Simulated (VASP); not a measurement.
A run of VASP 6.6.1 is set up as follows.

File INCAR:

```
SYSTEM = GeSe
  ALGO = Normal
  EDIFF = 1E-7
  EDIFFG = -0.03
  ENCUT = 450
  GGA = PE
  GGA_COMPAT = .FALSE.
  IBRION = 2
  ISIF = 2
  ISMEAR = -1
  ISYM = 0
  LASPH = .TRUE.
  LCHARG = .FALSE.
  LREAL = .FALSE.
  LWAVE = .FALSE.
  NELM = 120
  NELMIN = 4
  NSW = 100
  PREC = Accurate
  SIGMA = 0.01
```

KPOINTS

```
Automatic mesh
0
Gamma
  1 2 2
  0.25 0.25 0.25
```

File POSCAR:

```
GeSe
1.0
   11.2194459300      0.0000000000      0.0000000000
    0.0000000000      3.8843070200      0.0000000000
    0.0000000000      0.0000000000      4.5229355300
Ge Se
4 4
Direct
    0.1272953500      0.2500000000      0.1200045900
    0.8727046500      0.7500000000      0.8799954100
    0.3727046500      0.7500000000      0.6200045900
    0.6272953500      0.2500000000      0.3799954100
    0.8526871300      0.2500000000      0.4988831900
    0.1473128700      0.7500000000      0.5011168100
    0.6473128700      0.7500000000      0.9988831900
    0.3526871300      0.2500000000      0.0011168100
```

Potentials or basis: VASP PAW PBE potentials, release 64 (Ge_d, Se).

Launch:

```console
$ cat potpaw_PBE.64/Ge_d/POTCAR potpaw_PBE.64/Se/POTCAR > POTCAR
$ mpirun -np 1 vasp_std > vasp.out
```

**Question.** Estimate the energy gained by relaxing.

**Answer.** 0.2 meV/atom.

**Question.** Estimate the band gap on the k mesh.

**Answer.** 1.58 eV (least direct gap 1.79 eV).

Stress tensor (GPa, compression positive):
```
-0.39  0.00  0.00
 0.00 -0.73  0.00
 0.00  0.00 -0.01
```

Caveat: a shifted mesh leaves out Γ, where band edges can lie. A k mesh can miss the band edges.

Run time: the PBE relaxation behind this (8 atoms in its input) took 3.5 min on one MPI rank of virtual AMD Turin. The host was shared with other jobs.
